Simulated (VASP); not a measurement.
Here is a VASP 6.6.1 calculation.

The input INCAR:

```
  PREC = Accurate
  ENCUT = 520
  EDIFF = 1E-6
  ISMEAR = 0
  SIGMA = 0.1
  LREAL = False
  LASPH = True
  NELM = 120
  ALGO = Normal
  ISIF = 2
  LWAVE = False
  LCHARG = True
  LDIPOL = True
  IDIPOL = 3
  DIPOL = 0.5 0.5 0.500
  GGA = PE
  IVDW = 12
  LELF = True
  LVHAR = True
  LVACPOTAV = True
  NBANDS = 24
  GGA_COMPAT = False
  NELMDL = -8
```

KPOINTS

```
regular mesh
0
Gamma
  18 18 1
```

The input POSCAR:

```
Mo2N
1.0
    2.9930000000      0.0000000000      0.0000000000
   -1.4965000000      2.5920140335      0.0000000000
    0.0000000000      0.0000000000     30.0000000000
Mo N
2 1
Direct
    0.3333333333      0.6666666667      0.5502666667
    0.6666666667      0.3333333333      0.4497333333
    0.0000000000      0.0000000000      0.5000000000
```

Potentials or basis: VASP PAW PBE potentials, release 64 (Mo_sv, N).

Launch:

```sh
$ cat potpaw_PBE.64/Mo_sv/POTCAR potpaw_PBE.64/N/POTCAR > POTCAR
$ mpirun -np 1 vasp_std > vasp.out
```

Problem. What does it give for the band gap on the k mesh?

Solution. Zero (an odd number of electrons rules out a gap without spin polarisation).

Problem. Predict the dispersion energy per atom.

Solution. -0.283 eV.

Forces on the atoms (eV/Å):
```
Mo   0.000  0.000 -2.627
Mo   0.000  0.000  2.627
N    0.000  0.000  0.000
```

Timing: the PBE+D3(BJ) single point behind this (3 atoms in its input) took 2.8 min (wall time) on one MPI rank of Intel Xeon 6975P-C (Granite Rapids). The host was shared with other jobs.
